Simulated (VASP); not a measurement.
# AlAs (sol2) (Imm2) in VASP: notebook

AlAs (sol2) is run at these levels: PBEsol; tasks: relaxation of the atoms.

All numbers are computed with VASP 6.6.1; they aren't measurements. Logs are shortened: lines on timing, memory, paths and dates and some standing lists are left out, and cuts for length are marked.

## 1. The cell of the first run

It takes space group Imm2 (No. 44, orthorhombic). The conventional cell has a = 3.972 Å, b = 4.014 Å, c = 5.702 Å, α = 90.00°, β = 90.00°, γ = 90.00°. Al (site symmetry mm2) has 4 As at 2.45 to 2.46 Å within 3.2 Å. Within 3.2 Å of As (site symmetry mm2) lie 4 Al at 2.45 to 2.46 Å.

## 2. Relaxation of the atoms, PBEsol (strained cell)

Input file INCAR:

```
PREC = Accurate
ENCUT = 450
EDIFF = 1E-7
ISMEAR = 0
SIGMA = 0.02
LREAL = False
LASPH = True
NELM = 120
ALGO = Normal
ISIF = 2
LWAVE = False
LCHARG = False
GGA = PS
IBRION = 2
NSW = 60
EDIFFG = -0.002
GGA_COMPAT = False
NELMIN = 4
```

Input file KPOINTS:

```
Automatic mesh
0
Gamma
  8 8 8
```

Input file POSCAR:

```
AlAs
1.0
   -0.0148955186      2.8237222160      2.8507502604
    2.8237222160     -0.0148955186      2.8507502604
    2.8088266974      2.8088266974      0.0000000000
Al As
1 1
Direct
   -0.0008856225     -0.0008856225      0.0008856225
    0.2508856225      0.2508856225      0.2491143775
```

Potentials or basis: VASP PAW PBE potentials, release 64 (Al, As).

Launch:

```
cat potpaw_PBE.64/Al/POTCAR potpaw_PBE.64/As/POTCAR > POTCAR
mpirun -np 1 vasp_std > vasp.out
```

OUTCAR:

```text
PREC = Accurate
   ENCUT = 450
   EDIFF = 1E-7
   ISMEAR = 0
   LREAL = False
   LASPH = True
   NELM = 120
   ISIF = 2
   GGA = PS
   IBRION = 2
   NSW = 60
   EDIFFG = -0.002
   NELMIN = 4

 ion  position               nearest neighbor table
   1  0.999  0.999  0.001-   2 2.45   2 2.45   2 2.46   2 2.46
   2  0.251  0.251  0.249-   1 2.45   1 2.45   1 2.46   1 2.46

  LATTYP: Found a body centered orthorhombic cell.
 ALAT       =     3.9722808098
 B/A-ratio  =     1.0106062212
 C/A-ratio  =     1.4353216184

  Lattice vectors:

 A1 = (   0.0148955186,  -2.8237222160,  -2.8507502604)
 A2 = (  -0.0148955186,   2.8237222160,  -2.8507502604)
 A3 = (   2.8237222160,  -0.0148955186,   2.8507502604)

Analysis of symmetry for initial positions (statically):
=====================================================================
 Subroutine PRICEL returns:
 Original cell was already a primitive cell.

 Routine SETGRP: Setting up the symmetry group for a
 body centered orthorhombic supercell.

 Subroutine GETGRP returns: Found  4 space group operations
 (whereof  4 operations were pure point group operations)
 out of a pool of  8 trial point group operations.

The static configuration has the point symmetry C_2v.

Analysis of symmetry for dynamics (positions and initial velocities):
=====================================================================
 Subroutine PRICEL returns:
 Original cell was already a primitive cell.

 Routine SETGRP: Setting up the symmetry group for a
 body centered orthorhombic supercell.

 Subroutine GETGRP returns: Found  4 space group operations
 (whereof  4 operations were pure point group operations)
 out of a pool of  8 trial point group operations.

The dynamic configuration has the point symmetry C_2v.

 Subroutine INISYM returns: Found  4 space group operations
 (whereof  4 operations are pure point group operations),
 and found     1 'primitive' translations

----------------------------------------------------------------------------------------

                                     Primitive cell

  volume of cell :      45.4591
[... 147 lines left out ...]
  in kB        7.9874906      7.9874906      2.7550560      5.2569750      0.0000000      0.0000000
  external PRESSURE =       6.2433457 kB  Pullay stress =       0.0000000 kB

 VOLUME and BASIS-vectors are now :
 -----------------------------------------------------------------------------
  energy-cutoff  :      450.00
  volume of cell :       45.46
      direct lattice vectors                 reciprocal lattice vectors
    -0.014895519  2.823722216  2.850750260    -0.176142069  0.176142069  0.175392425
     2.823722216 -0.014895519  2.850750260     0.176142069 -0.176142069  0.175392425
     2.808826697  2.808826697  0.000000000     0.178010270  0.178010270 -0.175392425

 POSITION                                       TOTAL-FORCE (eV/Angst)
 -----------------------------------------------------------------------------------
      2.80883      2.80883      5.69645         0.000000      0.000000      0.008255
      1.40441      1.40441      1.43042        -0.000000     -0.000000     -0.008255
 -----------------------------------------------------------------------------------
    total drift:                                0.000000      0.000000     -0.000007

  FREE ENERGIE OF THE ION-ELECTRON SYSTEM (eV)
  ---------------------------------------------------
  free  energy   TOTEN  =       -10.0625717758 eV

  energy  without entropy=      -10.0625717758  energy(sigma->0) =      -10.06257178

--------------------------------------- Ionic step        2  -------------------------------------------

 number of electron       7.9999999 magnetization

 Free energy of the ion-electron system (eV)
  ---------------------------------------------------
  ext. energy  EPLUGINS =         0.00000000
  ---------------------------------------------------
  free energy    TOTEN  =       -10.06257543 eV

  energy without entropy =      -10.06257543  energy(sigma->0) =      -10.06257543

 E-fermi :   3.9910     XC(G=0):  -9.1864

 val. band max:        3.8448821988   @ k =   0.0000   0.0000   0.0000
 cond. band min:       5.0896552501   @ k =   0.5000   0.0000   0.5000
 fundamental gap:      1.2447730513
 Fermi energy:         3.9910206185

 k-point     1 :       0.0000    0.0000    0.0000
  band No.  band energies     occupation
      1      -8.0916      2.00000
      2       3.7497      2.00000
      3       3.7517      2.00000
      4       3.8449      2.00000
      5       5.7384      0.00000
      6       7.9765      0.00000
      7       8.0549      0.00000
      8       8.0972      0.00000
[... 243 lines left out ...]
 k-point    24 :       0.2500    0.0000    0.1250
  band No.  band energies     occupation
      1      -7.5527      2.00000
      2       0.8706      2.00000
      3       2.8698      2.00000
      4       2.9608      2.00000
      5       7.0746      0.00000
      6       7.9194      0.00000
      7       9.3763      0.00000
      8       9.4684      0.00000

 [... further k-points ...]

------------------------ aborting loop because EDIFF is reached ----------------------------------------

  FORCE on cell =-STRESS in cart. coord.  units (eV):
  Direction    XX          YY          ZZ          XY          YZ          ZX
  --------------------------------------------------------------------------------------
  -------------------------------------------------------------------------------------
  Total        0.2271593      0.2271593      0.0788609      0.1556921      0.0000000      0.0000000
  in kB        8.0060824      8.0060824      2.7794012      5.4872679      0.0000000      0.0000000
  external PRESSURE =       6.2638553 kB  Pullay stress =       0.0000000 kB

 VOLUME and BASIS-vectors are now :
 -----------------------------------------------------------------------------
  energy-cutoff  :      450.00
  volume of cell :       45.46
      direct lattice vectors                 reciprocal lattice vectors
    -0.014895519  2.823722216  2.850750260    -0.176142069  0.176142069  0.175392425
     2.823722216 -0.014895519  2.850750260     0.176142069 -0.176142069  0.175392425
     2.808826697  2.808826697  0.000000000     0.178010270  0.178010270 -0.175392425

 POSITION                                       TOTAL-FORCE (eV/Angst)
 -----------------------------------------------------------------------------------
      2.80883      2.80883      5.69685         0.000000      0.000000      0.000823
      1.40441      1.40441      1.43003        -0.000000     -0.000000     -0.000823
 -----------------------------------------------------------------------------------
    total drift:                                0.000000      0.000000     -0.000013

  FREE ENERGIE OF THE ION-ELECTRON SYSTEM (eV)
  ---------------------------------------------------
  free  energy   TOTEN  =       -10.0625754313 eV

  energy  without entropy=      -10.0625754313  energy(sigma->0) =      -10.06257543

 reached required accuracy - stopping structural energy minimisation
```

OSZICAR:

```text
N       E                     dE             d eps       ncg     rms          rms(c)
DAV:   1     0.115298515520E+02    0.11530E+02   -0.28436E+03  1552   0.661E+02
DAV:   2    -0.983123293403E+01   -0.21361E+02   -0.20913E+02  2080   0.843E+01
DAV:   3    -0.103278447748E+02   -0.49661E+00   -0.49661E+00  1856   0.172E+01
DAV:   4    -0.103302863434E+02   -0.24416E-02   -0.24416E-02  2504   0.139E+00
DAV:   5    -0.103302903520E+02   -0.40086E-05   -0.40086E-05  1888   0.445E-02    0.327E+00
DAV:   6    -0.101115449487E+02    0.21875E+00   -0.41747E-01  1648   0.291E+00    0.186E+00
DAV:   7    -0.100643177765E+02    0.47227E-01   -0.18927E-01  2040   0.208E+00    0.661E-01
DAV:   8    -0.100624732922E+02    0.18445E-02   -0.97781E-03  1552   0.594E-01    0.910E-02
DAV:   9    -0.100625212701E+02   -0.47978E-04   -0.32277E-04  2192   0.136E-01    0.497E-02
DAV:  10    -0.100625702854E+02   -0.49015E-04   -0.57340E-05  1800   0.542E-02    0.634E-03
DAV:  11    -0.100625718369E+02   -0.15515E-05   -0.70484E-06  2072   0.149E-02    0.335E-03
DAV:  12    -0.100625717607E+02    0.76271E-07   -0.12162E-06  1856   0.613E-03    0.153E-03
DAV:  13    -0.100625717758E+02   -0.15170E-07   -0.39998E-08   992   0.145E-03
   1 F= -.10062572E+02 E0= -.10062572E+02  d E =-.100626E+02
       N       E                     dE             d eps       ncg     rms          rms(c)
DAV:   1    -0.100625750859E+02   -0.33253E-05   -0.12202E-04  1760   0.730E-02    0.249E-03
DAV:   2    -0.100625754506E+02   -0.36469E-06   -0.41311E-06  2128   0.155E-02    0.115E-03
DAV:   3    -0.100625754305E+02    0.20139E-07   -0.60696E-08  1480   0.176E-03    0.546E-04
DAV:   4    -0.100625754313E+02   -0.85328E-09   -0.22643E-08   832   0.100E-03
   2 F= -.10062575E+02 E0= -.10062575E+02  d E =-.365550E-05
```

It took 26 s on 1 thread of Intel Xeon 6975P-C, shared host; peak memory 0.18 GiB.

What came out:

```
Free energy               : -10.0626 eV
Energy gained by relaxing : 0.0 meV/atom
Ionic steps               : 2
Pressure after relaxing   : 0.6 GPa
Band gap on the k mesh    : 1.24 eV, indirect (least direct gap 1.89 eV)
```

Final structure:
```yaml
crystal:
  lattice:
    - [-0.01490, 2.82372, 2.85075]
    - [2.82372, -0.01490, 2.85075]
    - [2.80883, 2.80883, 0.00000]
  atoms:
    - { symbol: Al, position: [0.99918, 0.99918, 0.00082] }
    - { symbol: As, position: [0.25082, 0.25082, 0.24918] }
```

Levels at points of the mesh, in eV from the valence-band top:
```tsv
k point	band 2	band 3	band 4	band 5	band 6	band 7
(0.00, 0.00, 0.00)	-0.10	-0.09	0.00	1.89	4.13	4.21
(0.50, 0.00, 0.00)	-5.67	-0.92	-0.80	2.05	4.54	4.65
(0.50, 0.50, 0.00)	-5.54	-2.26	-2.14	1.28	2.22	10.19
(0.00, 0.00, 0.50)	-5.64	-0.93	-0.89	1.96	4.52	4.56
(0.50, 0.00, 0.50)	-5.48	-2.27	-2.26	1.24	2.12	10.10
```

Caveat: the cell differs from its parent crystal (strained cell); the PAW data sets were made with another functional, which shifts forces and pressure a little.

[end of part 1 of 2]
